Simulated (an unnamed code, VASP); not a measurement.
## One calculation of WSe2, two programs

INCAR

```
PREC = Accurate ; ENCUT = 520
EDIFF = 1E-6 ; ISMEAR = -1
SIGMA = 0.02 ; LREAL = F
LASPH = T ; NELM = 80
ALGO = Normal ; ISIF = 2
LWAVE = F ; LCHARG = T
GGA = PE ; LELF = T
LVHAR = T ; NBANDS = 20
```

Contents of KPOINTS:

```
Automatic mesh
0
Gamma
  12 12 4
```

Contents of POSCAR:

```
WSe2
1.0
    3.4389928780      0.0000000000      0.0000000000
   -1.7194964390      2.8554699863      0.0000000000
    0.0000000000      0.0000000000      7.1842669523
W Se
1 2
Direct
   -0.0018005424     -0.0036010847      0.0000000000
    0.3342336045      0.6684672091      0.2285019828
    0.3342336045      0.6684672091      0.7714980172
```

Input for the unnamed code:

```yaml
crystal:
  lattice:
    - [3.438992878, 0.0, 0.0]
    - [-1.719496439, 2.8554699863, 0.0]
    - [0.0, 0.0, 7.1842669523]
  atoms:
    - { symbol: W, position: [-0.0018005424, -0.0036010847, 0.0] }
    - { symbol: Se, position: [0.3342336045, 0.6684672091, 0.2285019828] }
    - { symbol: Se, position: [0.3342336045, 0.6684672091, 0.7714980172] }
kpoints:
  mp_grid: { grid: [12, 12, 4] }
  band_path:
    path:
      - [0.0, 0.0, 0.0]
      - [0.5, 0.0, 0.0]
      - [0.3333333333, 0.3333333333, 0.0]
      - [0.0, 0.0, 0.5]
      - [0.5, 0.0, 0.5]
      - [0.3333333333, 0.3333333333, 0.5]
      - [0.348958, 0.325521, 0.0]
    npoints: 1
hamiltonian:
  xc: pbe
scf:
  occupations: { method: fermi_dirac, width: 0.02 }
  n_extra_bands: 4
output:
  forces: true
  stress: true
  eigenvalues: true
  write_density: true
  write_potential: true
  elf: true
  volumetric_format: npy
```

Change from the starting cell: uniaxial_x strain +4.3%.

Alike in both runs: task single point; functional PBE; k mesh 12 × 12 × 4; occupations fermi-dirac, width 0.02 eV; no spin polarisation.

```csv
,VASP,unnamed code
version,VASP 6.6.1,unnamed code
potentials or method,"VASP PAW PBE potentials, release 64 (W_sv, Se)","plane waves, PAW"
plane-wave cutoff (eV),520,420
valence electrons in the cell,26,46
```

|  | VASP | unnamed code | unnamed code less VASP |
| --- | --- | --- | --- |
| gap on the k mesh at the Fermi level (eV) | 1.07 | 1.08 | +0.008 |
| pressure (GPa) | 0.4 | 0.1 | -0.26 |
| traceless stress, the component that is largest in VASP (GPa) | -4.03 | -4.00 | +0.029 |
| rms of the force components (eV/Å) | 0.150 | 0.129 | -0.0209 |

Atom by atom the forces differ by 0.021 eV/Å (rms over components). The functional is the same, so the differences come from potentials, cutoffs and numerics. VASP's potentials hold 26 valence electrons a cell and the unnamed code's 46, so a difference there can come from the potentials and not from the codes.

Spin-orbit coupling is off throughout.

Run times:

- unnamed code: 6.9 s of wall time on 4 threads of an Arm Neoverse V1, started by `dft run input.yaml --threads 4 --pin off --max-ram 5529MiB --backend cpu --events-out ev --progress --plain --runs-dir out`.

Each time is that of a single run on a host shared with other jobs, which can slow it. A run may also have computed things that aren't shown. The unnamed code was a development build.
